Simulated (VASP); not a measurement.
Crystal: AlN.

```
CELL_PARAMETERS angstrom
3.11000 0.00000 0.00000
-1.55500 2.69334 0.00000
0.00000 0.00000 4.98682
ATOMIC_POSITIONS crystal
Al 0.33333 0.66667 0.99917
Al 0.66667 0.33333 0.49917
N 0.33333 0.66667 0.38083
N 0.66667 0.33333 0.88083
```

Base run:

| Item | Value |
| --- | --- |
| Program | VASP 6.6.1 |
| Functional | PBE |
| Potentials or basis | VASP PAW PBE potentials, release 64 (Al, N) |
| Cutoff | 600 eV |
| k mesh | 6 × 6 × 4 |
| Occupations | gaussian, width 0.01 eV |
| Spin | no spin polarisation |

Its results: band gap on the k mesh 4.21 eV; pressure 3.5 GPa.

**Question.** The run is repeated on the same cell with these changes: functional from PBE to r2SCAN; cutoff from 600 eV to 660 eV. What comes out?

**Answer.** Band gap on the k mesh 4.88 eV; pressure -1.1 GPa.

Caveats: the cell stands under pressure (at least some runs); the PAW data sets were made with another functional, which shifts forces and pressure a little (at least some runs).

Wall time of the runs with 4 atoms in the input: PBE single point, 21 s; r2SCAN single point, 88 s. They ran on one MPI rank of Intel Xeon Platinum 8259CL (Skylake/Cascade Lake). This isn't a like-for-like benchmark. The hosts were shared with other jobs, which can slow a run.
